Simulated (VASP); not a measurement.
# Ti in VASP: notebook

Ti is run at these levels: PBEsol; tasks: single point.

Program: VASP 6.6.1. These are calculated values, not measurements. Logs are shortened: lines on timing, memory, paths and dates and some standing lists are left out, and cuts for length are marked.

**1. The cell of the first run**

The structure is cubic, space group Im-3m (No. 229). Conventional cell: a = 3.446 Å, b = 3.446 Å, c = 3.446 Å, α = 90.00°, β = 90.00°, γ = 90.00°. Within 3.9 Å of Ti (site symmetry m-3m) lie 14 Ti at 2.98 to 3.45 Å.

This isn't the form of Ti at room conditions, which is hcp.

**2. Single point, PBEsol (strain +0.050 along x and y, +0.050 along z)**

File INCAR:

```
SYSTEM = Ti
PREC     = Accurate       ! precision mode
ENCUT    = 500            ! plane-wave cutoff, eV
EDIFF    = 1E-6           ! SCF threshold, eV
ISMEAR   = 0              ! smearing method
SIGMA    = 0.15           ! smearing width, eV
LREAL    = .FALSE.        ! projectors in reciprocal space
LASPH    = .TRUE.         ! aspherical terms in the spheres
NELM     = 120            ! most SCF steps
ALGO     = Normal         ! electronic algorithm
ISIF     = 2              ! what is computed and relaxed
LWAVE    = .FALSE.        ! write WAVECAR
LCHARG   = .TRUE.         ! write CHGCAR
GGA      = PS             ! functional
LELF     = .TRUE.         ! ELF
LVHAR    = .TRUE.       
NBANDS   = 12             ! bands
GGA_COMPAT= .FALSE.
```

File KPOINTS:

```
regular mesh
0
G
  20 20 20
  0 0 0
```

File POSCAR:

```
Ti
1.0
   -1.7230500000      1.7230500000      1.7230500000
    1.7230500000     -1.7230500000      1.7230500000
    1.7230500000      1.7230500000     -1.7230500000
Ti
1
Direct
    0.0000000000      0.0000000000      0.0000000000
```

Potentials or basis: VASP PAW PBE potentials, release 64 (Ti_sv).

The run is started by

```bash
> cat potpaw_PBE.64/Ti_sv/POTCAR > POTCAR
> mpirun -np 1 vasp_std > vasp.out
```

OUTCAR:

```text
SYSTEM = Ti
   PREC = Accurate
   ENCUT = 500
   EDIFF = 1E-6
   ISMEAR = 0
   LREAL = .FALSE.
   LASPH = .TRUE.
   NELM = 120
   ISIF = 2
   GGA = PS

 ion  position               nearest neighbor table
   1  0.000  0.000  0.000-

  LATTYP: Found a body centered cubic cell.
 ALAT       =     3.4461000000

  Lattice vectors:

 A1 = (  -1.7230500000,   1.7230500000,   1.7230500000)
 A2 = (   1.7230500000,  -1.7230500000,   1.7230500000)
 A3 = (   1.7230500000,   1.7230500000,  -1.7230500000)

Analysis of symmetry for initial positions (statically):
=====================================================================
 Subroutine PRICEL returns:
 Original cell was already a primitive cell.

 Routine SETGRP: Setting up the symmetry group for a
 body centered cubic supercell.

 Subroutine GETGRP returns: Found 48 space group operations
 (whereof 48 operations were pure point group operations)
 out of a pool of 48 trial point group operations.

The static configuration has the point symmetry O_h .

Analysis of symmetry for dynamics (positions and initial velocities):
=====================================================================
 Subroutine PRICEL returns:
 Original cell was already a primitive cell.

 Routine SETGRP: Setting up the symmetry group for a
 body centered cubic supercell.

 Subroutine GETGRP returns: Found 48 space group operations
 (whereof 48 operations were pure point group operations)
 out of a pool of 48 trial point group operations.

The dynamic configuration has the point symmetry O_h .

 Subroutine INISYM returns: Found 48 space group operations
 (whereof 48 operations are pure point group operations),
 and found     1 'primitive' translations

----------------------------------------------------------------------------------------

                                     Primitive cell

  volume of cell :      20.4623

  direct lattice vectors                    reciprocal lattice vectors
    -1.723050000  1.723050000  1.723050000     0.000000000  0.290183106  0.290183106
     1.723050000 -1.723050000  1.723050000     0.290183106  0.000000000  0.290183106
     1.723050000  1.723050000 -1.723050000     0.290183106  0.290183106  0.000000000

  length of vectors
     2.984410144  2.984410144  2.984410144     0.410380883  0.410380883  0.410380883

  position of ions in fractional coordinates (direct lattice)
     0.000000000  0.000000000  0.000000000

  ion indices of the primitive-cell ions
   primitive index   ion index
                 1           1

----------------------------------------------------------------------------------------

 KPOINTS: regular mesh

Automatic generation of k-mesh.
 Grid dimensions read from file:
 generate k-points for:   20   20   20

 Generating k-lattice:

  Cartesian coordinates                     Fractional coordinates (reciprocal lattice)
     0.000000000  0.014509155  0.014509155     0.050000000  0.000000000  0.000000000
     0.014509155  0.000000000  0.014509155     0.000000000  0.050000000  0.000000000
     0.014509155  0.014509155  0.000000000     0.000000000  0.000000000  0.050000000

  Length of vectors
     0.020519044  0.020519044  0.020519044

  Shift w.r.t. Gamma in fractional coordinates (k-lattice)
     0.000000000  0.000000000  0.000000000

 Subroutine IBZKPT returns following result:
 ===========================================

 Found    256 irreducible k-points:

 Following reciprocal coordinates:
            Coordinates               Weight
  0.000000  0.000000  0.000000      1.000000
  0.050000  0.000000  0.000000     12.000000
  0.100000  0.000000  0.000000     12.000000
  0.150000  0.000000  0.000000     12.000000
  0.200000  0.000000  0.000000     12.000000
  0.250000  0.000000  0.000000     12.000000
[... 16 lines left out ...]
  0.200000  0.100000  0.000000     48.000000
  0.250000  0.100000  0.000000     48.000000
 [... further k-points ...]
   k-points           NKPTS =    256   k-points in BZ     NKDIM =    256   number of bands    NBANDS=     12
   number of dos      NEDOS =    301   number of ions     NIONS =      1
   total plane-waves  NPLWV =  13824
   dimension x,y,z NGX =    24 NGY =   24 NGZ =   24
   dimension x,y,z NGXF=    48 NGYF=   48 NGZF=   48
   ions per type =               1
   NGX,Y,Z   is equivalent  to a cutoff of  13.37, 13.37, 13.37 a.u.
   NGXF,Y,Z  is equivalent  to a cutoff of  26.74, 26.74, 26.74 a.u.
 SYSTEM =  Ti
   PREC   = accura    normal or accurate (medium, high low for compatibility)
   ISTART =      0    job   : 0-new  1-cont  2-samecut
   ICHARG =      2    charge: 1-file 2-atom 10-const
   ISPIN  =      1    spin polarized calculation?
   LNONCOLLINEAR =      F non collinear calculations
   LSORBIT =      F    spin-orbit coupling
   LASPH  =      T    aspherical Exc in radial PAW
   ENCUT  =  500.0 eV  36.75 Ry    6.06 a.u.   5.44  5.44  5.44*2*pi/ulx,y,z
   NELM   =    120;   NELMIN=  2; NELMDL= -5     # of ELM steps
   EDIFF  = 0.1E-05   stopping-criterion for ELM
   LREAL  =      F    real-space projection
   EDIFFG = 0.1E-04   stopping-criterion for IOM
   NSW    =      0    number of steps for IOM
   IBRION =     -1    ionic relax: 0-MD 1-quasi-New 2-CG
   NFREE  =      0    steps in history (QN), initial steepest desc. (CG)
   ISIF   =      2    stress and relaxation
   ISYM   =      2    0-nonsym 1-usesym 2-fastsym
   POTIM  = 0.5000    time-step for ionic-motion
   TEBEG  =    0.0;   TEEND  =   0.0 temperature during run
   PSTRESS=    0.0 pullay stress
   NELECT =      12.0000    total number of electrons
   NUPDOWN=      -1.0000    fix difference up-down
   EMIN   =  10.00;   EMAX   =-10.00  energy-range for DOS
   EFERMI =   0.00;   METHOD = LEGACY
   ISMEAR =     0;   SIGMA  =   0.15  broadening in eV -4-tet -1-fermi 0-gaus
   EFERMI_NEDOS =   21; number of points for ismear=-14 and -15
   IALGO  =     38    algorithm
   IMIX   =      4    mixing-type and parameters
     AMIX     =   0.40;   BMIX     =  1.00
     AMIX_MAG =   1.60;   BMIX_MAG =  1.00
  volume/ion in A,a.u.               =      20.46       138.09
  Fermi-wavevector in a.u.,A,eV,Ry     =   1.370305  2.589502 25.548161  1.877737
  Thomas-Fermi vector in A             =   2.496103
   LORBIT       =      0    0 simple, 1 ext, 2 COOP (PROOUT), +10 PAW based schemes
   GGA     = PS    functional components
   LHFCALC =     F    Hartree Fock is set to
   AEXX    =    0.0000 exact exchange contribution
   IVDW    =     0    specifies the selected vdW correction
   LEPSILON=     F    determine dielectric tensor
   LRPA    =     F    only Hartree local field effects (RPA)
 non-spin polarized calculation
 Gauss-broadening in eV      SIGMA  =   0.15
  energy-cutoff  :      500.00
  volume of cell :       20.46
 maximum number of plane-waves:       537
 NGX is ok and might be reduce to    24

 number of electron      12.0000001 magnetization

 Free energy of the ion-electron system (eV)
  ---------------------------------------------------
  ext. energy  EPLUGINS =         0.00000000
  ---------------------------------------------------
  free energy    TOTEN  =        -8.00843985 eV

  energy without entropy =       -7.97519595  energy(sigma->0) =       -7.99181790

 E-fermi :   6.3755     XC(G=0): -10.8721

 val. band max:        6.3726080752   @ k =   0.3500   0.1500   0.1000
 cond. band min:       6.3822867857   @ k =  -0.4500   0.5000   0.1000
 fundamental gap:      0.0096787105
 Fermi energy:         6.3755147414

 k-point     1 :       0.0000    0.0000    0.0000
  band No.  band energies     occupation
      1     -50.2605      2.00000
      2     -26.3584      2.00000
      3     -26.3584      2.00000
      4     -26.3584      2.00000
      5       0.8107      2.00000
      6       7.2027      0.00000
      7       7.2027      0.00000
      8       7.2027      0.00000
      9       8.6428      0.00000
     10       8.6428      0.00000
     11      22.6497      0.00000
     12      22.6497      0.00000

 k-point     2 :       0.0500    0.0000    0.0000
  band No.  band energies     occupation
      1     -50.2589      2.00000
      2     -26.3684      2.00000
      3     -26.3616      2.00000
      4     -26.3585      2.00000
      5       0.8848      2.00000
      6       7.1719      0.00000
      7       7.1951      0.00000
      8       7.2529      0.00000
      9       8.6074      0.00000
     10       8.6447      0.00000
     11      22.4594      0.00000
     12      22.6272      0.00000

 k-point     3 :       0.1000    0.0000    0.0000
  band No.  band energies     occupation
      1     -50.2541      2.00000
      2     -26.3972      2.00000
      3     -26.3709      2.00000
      4     -26.3585      2.00000
      5       1.1038      2.00000
      6       7.0839      0.00000
      7       7.1631      0.00000
      8       7.4012      0.00000
      9       8.5203      0.00000
     10       8.6513      0.00000
     11      21.8910      0.00000
     12      22.4947      0.00000
[... 286 lines left out ...]
 k-point    23 :       0.2000    0.1000    0.0000
  band No.  band energies     occupation
      1     -50.2236      2.00000
      2     -26.5706      2.00000
      3     -26.4238      2.00000
      4     -26.3718      2.00000
      5       2.6726      2.00000
      6       6.5919      0.04131
      7       6.6638      0.00657
      8       8.3070      0.00000
      9       8.5233      0.00000
     10       8.8009      0.00000
     11      18.4863      0.00000
     12      20.0004      0.00000

 k-point    24 :       0.2500    0.1000    0.0000
  band No.  band energies     occupation
      1     -50.2136      2.00000
      2     -26.6239      2.00000
      3     -26.4466      2.00000
      4     -26.3725      2.00000
      5       3.2553      2.00000
      6       6.4203      0.67282
      7       6.5305      0.14387
      8       8.3691      0.00000
      9       8.8312      0.00000
     10       8.9576      0.00000
     11      17.1001      0.00000
     12      19.4086      0.00000

 [... further k-points ...]

------------------------ aborting loop because EDIFF is reached ----------------------------------------

  FORCE on cell =-STRESS in cart. coord.  units (eV):
  Direction    XX          YY          ZZ          XY          YZ          ZX
  --------------------------------------------------------------------------------------
  -------------------------------------------------------------------------------------
  Total       -2.1217075     -2.1217075     -2.1217075     -0.0000000      0.0000000     -0.0000000
  in kB     -166.1278586   -166.1278586   -166.1278586     -0.0000000      0.0000000     -0.0000000
  external PRESSURE =    -166.1278586 kB  Pullay stress =       0.0000000 kB

 VOLUME and BASIS-vectors are now :
 -----------------------------------------------------------------------------
  energy-cutoff  :      500.00
  volume of cell :       20.46
      direct lattice vectors                 reciprocal lattice vectors
    -1.723050000  1.723050000  1.723050000     0.000000000  0.290183106  0.290183106
     1.723050000 -1.723050000  1.723050000     0.290183106  0.000000000  0.290183106
     1.723050000  1.723050000 -1.723050000     0.290183106  0.290183106  0.000000000

 POSITION                                       TOTAL-FORCE (eV/Angst)
 -----------------------------------------------------------------------------------
      0.00000      0.00000      0.00000         0.000000     -0.000000     -0.000000
 -----------------------------------------------------------------------------------
    total drift:                                0.000000      0.000000      0.000000

  FREE ENERGIE OF THE ION-ELECTRON SYSTEM (eV)
  ---------------------------------------------------
  free  energy   TOTEN  =        -8.0084398507 eV

  energy  without entropy=       -7.9751959545  energy(sigma->0) =       -7.99181790
```

Wall time 47 s (1 thread of Intel Xeon 8481C, shared host); peak memory 0.18 GiB.

Results:

```yaml
Free_energy: -8.0084 eV
Pressure: -16.6 GPa
Band_gap_on_the_k_mesh: zero (bands 6 and 7 overlap by 1.37 eV)
```

Levels at points of the mesh, in eV from the Fermi level:
```csv
k point,band 4,band 5,band 6,band 7,band 8,band 9
"(0.00, 0.00, 0.00)",-32.73,-5.56,0.83,0.83,0.83,2.27
"(0.50, 0.00, 0.00)",-32.73,-2.10,-0.28,0.76,2.23,2.51
"(0.50, 0.50, 0.50)",-33.01,-1.62,-1.62,3.18,3.18,3.18
```

Caveat: the cell differs from its parent crystal (strain +0.050 along x and y, +0.050 along z); the cell stands under tension; the PAW data sets were made with another functional, which shifts forces and pressure a little.

**3. Single point, PBEsol (strain -0.050 along x and y, -0.050 along z)**

File INCAR:

```
SYSTEM = Ti
ALGO = Normal ; EDIFF = 1E-6
ENCUT = 500 ; GGA = PS
GGA_COMPAT = .False. ; ISIF = 2
ISMEAR = 0 ; LASPH = .True.
LCHARG = .False. ; LREAL = .False.
LWAVE = .False. ; NBANDS = 12
NELM = 120 ; PREC = Accurate
SIGMA = 0.15
```

File KPOINTS:

```
k-points
0
Gamma
  20 20 20
  0 0 0
```

File POSCAR:

```
Ti
1.0
   -1.5589500000      1.5589500000      1.5589500000
    1.5589500000     -1.5589500000      1.5589500000
    1.5589500000      1.5589500000     -1.5589500000
Ti
1
Direct
    0.0000000000      0.0000000000      0.0000000000
```

Potentials or basis: VASP PAW PBE potentials, release 64 (Ti_sv).

The run is started by

```bash
> cat potpaw_PBE.64/Ti_sv/POTCAR > POTCAR
> mpirun -np 1 vasp_std > vasp.out
```

Wall time 33 s (1 thread of Intel Xeon (Emerald Rapids), shared host); peak memory 0.16 GiB.

It converged, with:

```
Free energy            : -8.2034 eV
Pressure               : 10.9 GPa
Band gap on the k mesh : zero (bands 6 and 7 overlap by 1.87 eV)
```

Levels at points of the mesh, in eV from the Fermi level:
| k point | band 4 | band 5 | band 6 | band 7 | band 8 | band 9 |
| --- | --- | --- | --- | --- | --- | --- |
| (0.00, 0.00, 0.00) | -31.79 | -6.21 | 1.10 | 1.10 | 1.10 | 3.19 |
| (0.50, 0.00, 0.00) | -31.80 | -2.82 | -0.57 | 1.65 | 3.21 | 3.63 |
| (0.50, 0.50, 0.50) | -32.50 | -2.61 | -2.61 | 4.65 | 4.65 | 4.65 |

Caveat: the cell differs from its parent crystal (strain -0.050 along x and y, -0.050 along z); the cell stands under pressure; the PAW data sets were made with another functional, which shifts forces and pressure a little.

**4. Single point, PBEsol (strain +0.000 along x and y, +0.025 along z)**

File INCAR:

```
SYSTEM = Ti
ALGO = Normal
EDIFF = 1E-6
ENCUT = 500
GGA = PS
GGA_COMPAT = .False.
ISIF = 2
ISMEAR = 0
LASPH = .True.
LCHARG = .False.
LREAL = .False.
LWAVE = .False.
NBANDS = 12
NELM = 120
PREC = Accurate
SIGMA = 0.15
```

KPOINTS is that of step 3.

File POSCAR:

```
Ti
1.0
   -1.6410000000      1.6410000000      1.6820250000
    1.6410000000     -1.6410000000      1.6820250000
    1.6410000000      1.6410000000     -1.6820250000
Ti
1
Direct
    0.0000000000      0.0000000000      0.0000000000
```

Potentials or basis: VASP PAW PBE potentials, release 64 (Ti_sv).

The run is started by

```bash
> cat potpaw_PBE.64/Ti_sv/POTCAR > POTCAR
> mpirun -np 1 vasp_std > vasp.out
```

OUTCAR:

```text
SYSTEM = Ti
   EDIFF = 1E-6
   ENCUT = 500
   GGA = PS
   ISIF = 2
   ISMEAR = 0
   LASPH = .True.
   LREAL = .False.
   NELM = 120
   PREC = Accurate

 ion  position               nearest neighbor table
   1  0.000  0.000  0.000-

  LATTYP: Found a body centered tetragonal cell.
 ALAT       =     3.2820000000
 C/A-ratio  =     1.0250000000

  Lattice vectors:

 A1 = (  -1.6410000000,   1.6410000000,   1.6820250000)
[... 538 lines left out ...]
      9      10.3837      0.00000
     10      10.6057      0.00000
     11      18.6974      0.00000
     12      21.8604      0.00000

 [... further k-points ...]

------------------------ aborting loop because EDIFF is reached ----------------------------------------

  FORCE on cell =-STRESS in cart. coord.  units (eV):
  Direction    XX          YY          ZZ          XY          YZ          ZX
  --------------------------------------------------------------------------------------
  -------------------------------------------------------------------------------------
  Total       -1.0334691     -1.0334691     -0.9658654      0.0000000      0.0000000      0.0000000
  in kB      -91.3899564    -91.3899564    -85.4117456      0.0000000      0.0000000      0.0000000
  external PRESSURE =     -89.3972195 kB  Pullay stress =       0.0000000 kB

 VOLUME and BASIS-vectors are now :
 -----------------------------------------------------------------------------
  energy-cutoff  :      500.00
  volume of cell :       18.12
      direct lattice vectors                 reciprocal lattice vectors
    -1.641000000  1.641000000  1.682025000     0.000000000  0.304692261  0.297260742
     1.641000000 -1.641000000  1.682025000     0.304692261  0.000000000  0.297260742
     1.641000000  1.641000000 -1.682025000     0.304692261  0.304692261  0.000000000

 POSITION                                       TOTAL-FORCE (eV/Angst)
 -----------------------------------------------------------------------------------
      0.00000      0.00000      0.00000        -0.000000      0.000000      0.000000
 -----------------------------------------------------------------------------------
    total drift:                                0.000000      0.000000      0.000000

  FREE ENERGIE OF THE ION-ELECTRON SYSTEM (eV)
  ---------------------------------------------------
  free  energy   TOTEN  =        -8.2007499911 eV

  energy  without entropy=       -8.1727313501  energy(sigma->0) =       -8.18674067
```

stdout:

```text
POSCAR found type information on POSCAR Ti
 POSCAR found :  1 types and       1 ions
 scaLAPACK will be used
 -----------------------------------------------------------------------------
|                                                                             |
|                                                                             |
|     You enforced a specific xc type in the INCAR file but a different       |
|     I HOPE YOU KNOW WHAT YOU ARE DOING!                                     |
|                                                                             |
 -----------------------------------------------------------------------------

 LDA part: xc-table for (Slater+PW92), standard interpolation
 POSCAR, INCAR and KPOINTS ok, starting setup
 FFT: planning ... GRIDC
 FFT: planning ... GRID_SOFT
 FFT: planning ... GRID
 WAVECAR not read
 entering main loop
```

Run time: 2.2 min. Hardware: 1 thread of Intel Xeon 8481C, shared host; peak memory 0.24 GiB.

Results:

```yaml
Free_energy: -8.2007 eV
Pressure: -8.9 GPa
Band_gap_on_the_k_mesh: zero (bands 6 and 7 overlap by 1.53 eV)
```

Stress tensor (GPa, compression positive):
```
-9.14  0.00  0.00
 0.00 -9.14  0.00
 0.00  0.00 -8.54
```

Caveat: the cell differs from its parent crystal (strain +0.000 along x and y, +0.025 along z); the cell stands under tension; the PAW data sets were made with another functional, which shifts forces and pressure a little.

**5. Overview**

| cell | gap on the mesh (eV) | pressure (GPa) |
| --- | --- | --- |
| a = 2.984 Å, angles 109.5°, 1 atom | none | -16.6 |
| a = 2.700 Å, angles 109.5°, 1 atom | none | 10.9 |
| a = 2.866 Å, angles 110.1, 110.1, 108.1°, 1 atom | none | -8.9 |

Alike in all rows: task single point; level PBEsol; potentials or basis VASP PAW PBE potentials, release 64 (Ti_sv); no spin polarisation; k mesh 20 × 20 × 20; cutoff (eV) 500; smearing gaussian 0.15 eV.

Caveats: the PAW data sets were made with another functional, which shifts forces and pressure a little; the cell stands under tension (at least some runs); the cell stands under pressure (at least some runs).

Total energies depend on the potentials used, so only differences within one code and one set of settings carry meaning.
